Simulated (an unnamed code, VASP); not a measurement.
**Two plane-wave programs on BeGa3**

```
Be Ga
1.0
     4.15017    0.00000    0.00000
     0.00000    4.15017    0.00000
     0.00000    0.00000    3.67578
Be Ga
1 3
Direct
  0.00000 0.00000 0.00000
  0.00000 0.50000 0.50000
  0.50000 0.00000 0.50000
  0.50000 0.50000 0.00000
```

Alike in both runs: functional PBE; k mesh 4 × 4 × 4; occupations gaussian, width 0.1 eV; no spin polarisation.

The unnamed code relaxed the structure, and its values are those at the end. VASP's run is a single point on that final structure, the one shown.

```csv
,VASP,unnamed code
version,VASP 6.6.1,unnamed code
potentials or method,"VASP PAW PBE potentials, release 64 (Be, Ga_d)","scalar-relativistic, plane waves, PAW"
plane-wave cutoff (eV),520,420
valence electrons in the cell,41,41
```

|  | VASP | unnamed code | unnamed code less VASP |
| --- | --- | --- | --- |
| gap on the k mesh at the Fermi level (eV) | none | none | - |
| pressure (GPa) | 0.2 | 0.1 | -0.11 |

A gap of «none» marks a metal or a gap that the smearing closes.

The k mesh is coarse, so the values compare programs but aren't converged.

Cost of the runs:

- unnamed code: 9.5 s of wall time on 1 thread of an AMD EPYC 7B13 (Zen 3), started by `dft run input.yaml --threads 1 --pin off --max-ram 2560MiB --backend cpu --events-out ev --progress --plain --runs-dir out`.

Each run was timed once on a shared host, so it is rough. The unnamed code's time covers its whole relaxation, of 7 steps. The unnamed code was a development build.
